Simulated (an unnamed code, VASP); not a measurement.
## AlNi in VASP and in the unnamed code

File INCAR:

```
SYSTEM = AlNi
PREC = Accurate ; ENCUT = 520
EDIFF = 1E-6 ; ISMEAR = 0
SIGMA = 0.15 ; LREAL = .False.
LASPH = .True. ; NELM = 60
ALGO = Fast ; ISIF = 2
LWAVE = .False. ; LCHARG = .False.
GGA = PE ; NBANDS = 36
```

Contents of KPOINTS:

```
Automatic mesh
0
Gamma
  14 14 14
  0 0 0
```

The input POSCAR:

```
AlNi
1.0
   -2.8930835326      2.8930835326      2.8930835326
    2.8930835326     -2.8930835326      2.8930835326
    2.8930835326      2.8930835326     -2.8930835326
Al Ni
4 4
Direct
    0.5000000000      0.5000000000      0.0000000000
    0.0000000000      0.0000000000      0.0000000000
    0.0000000000      0.5000000000      0.5000000000
    0.5000000000      0.0000000000      0.5000000000
    0.5549928904      0.5549928904      0.6099857809
    0.0000000000      0.0000000000      0.5000000000
    0.0000000000      0.5000000000      0.0000000000
    0.5000000000      0.0000000000      0.0000000000
```

Input for the unnamed code:

```yaml
crystal:
  lattice:
    - [-2.8930835326, 2.8930835326, 2.8930835326]
    - [2.8930835326, -2.8930835326, 2.8930835326]
    - [2.8930835326, 2.8930835326, -2.8930835326]
  atoms:
    - { symbol: Al, position: [0.5, 0.5, 0.0] }
    - { symbol: Al, position: [0.0, 0.0, 0.0] }
    - { symbol: Al, position: [0.0, 0.5, 0.5] }
    - { symbol: Al, position: [0.5, 0.0, 0.5] }
    - { symbol: Ni, position: [0.5549928904, 0.5549928904, 0.6099857809] }
    - { symbol: Ni, position: [0.0, 0.0, 0.5] }
    - { symbol: Ni, position: [0.0, 0.5, 0.0] }
    - { symbol: Ni, position: [0.5, 0.0, 0.0] }
basis:
  ecutwfc: 420
kpoints:
  mp_grid: { grid: [14, 14, 14] }
hamiltonian:
  xc: pbe
scf:
  occupations: { method: gaussian, width: 0.15 }
output:
  forces: true
  stress: true
  eigenvalues: true
```

Alike in both runs: task single point; functional PBE; k mesh 14 × 14 × 14; occupations gaussian, width 0.15 eV; no spin polarisation.

```csv
,VASP,unnamed code
version,VASP 6.6.1,unnamed code
potentials or method,"VASP PAW PBE potentials, release 64 (Al, Ni)","scalar-relativistic, plane waves, PAW"
plane-wave cutoff (eV),520,420
valence electrons in the cell,52,84
```

```tsv
	VASP	unnamed code	unnamed code less VASP
gap on the k mesh at the Fermi level (eV)	none	none	-
pressure (GPa)	4.4	4.4	+0.03
traceless stress, the component that is largest in VASP (GPa)	3.16	3.15	-0.008
rms of the force components (eV/Å)	1.049	1.046	-0.0023
```

Atom by atom the forces differ by 0.003 eV/Å (rms over components). A gap of «none» marks a metal or a gap that the smearing closes. The functional is the same, so the differences come from potentials, cutoffs and numerics. VASP's potentials hold 52 valence electrons a cell and the unnamed code's 84, so a difference there can come from the potentials and not from the codes.

Time and hardware:

|  | VASP | unnamed code |
| --- | --- | --- |
| wall time | not given | 55 s |
| run on | 1 core | 1 thread |
| processor | virtual AMD Turin | AMD EPYC 9R45 (Zen 5) |
| launch command | `mpirun -np 1 vasp_std > vasp.out` | `dft run input.yaml --threads 1 --pin off --max-ram 2560MiB --backend cpu --events-out ev --progress --plain --runs-dir out` |

Each run was timed once on a shared host, so it is rough. A time includes anything else that the run computed. The unnamed code was a development build. These times show the scale of the cost.
